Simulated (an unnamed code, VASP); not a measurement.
Cu in VASP and in the unnamed code

```
CELL_PARAMETERS angstrom
2.53410 0.00000 0.00000
-1.26705 2.19459 0.00000
0.00000 0.00000 4.11257
ATOMIC_POSITIONS crystal
Cu 0.66667 0.33333 0.75000
Cu 0.33333 0.66667 0.25000
```

Alike in both runs: task relaxation of cell and atoms; functional BLYP; k mesh 12 × 12 × 7; occupations fermi-dirac, width 0.05 eV; no spin polarisation.

|  | VASP | unnamed code |
| --- | --- | --- |
| version | VASP 6.6.1 | unnamed code |
| potentials or method | VASP PAW PBE potentials, release 64 (Cu_sv_GW) | unnamed-code PAW |
| plane-wave cutoff (eV) | 820 | 420 |
| valence electrons in the cell | 38 | 38 |

The unnamed code gave:

```
gap on the k mesh at the Fermi level, each at its own relaxed structure (eV)  : none
relaxed volume (Å³/atom)                                                      : 12.74
relaxed length of the cell vector where the two differ most in proportion (Å) : 2.633
```

Q: Which values does VASP return?

A: gap on the k mesh at the Fermi level, each at its own relaxed structure (eV): none; relaxed volume (Å³/atom): 12.49; relaxed length of the cell vector where the two differ most in proportion (Å): 2.615.

VASP's potentials were made for PBE, not for BLYP. A gap of «none» marks a metal or a gap that the smearing closes.

Noted on the unnamed code's run: the plane-wave basis is chosen anew once the cell has moved, so the energies of steps on either side of that aren't comparable.

Run times:

|  | VASP | unnamed code |
| --- | --- | --- |
| wall time | not given | 10 s |
| run on | 1 core | 2 threads |
| processor | Intel Xeon 6975P-C (Granite Rapids) | Arm Neoverse V2 |
| launch command | `mpirun -np 1 vasp_std > vasp.out` | `dft run input.yaml --threads 2 --pin off --max-ram 5632MiB --backend cpu --events-out ev --progress --plain --runs-dir out` |

Each run was timed once on a shared host, so it is rough. The unnamed code's time covers its whole relaxation, of 9 steps. The unnamed code was a development build.
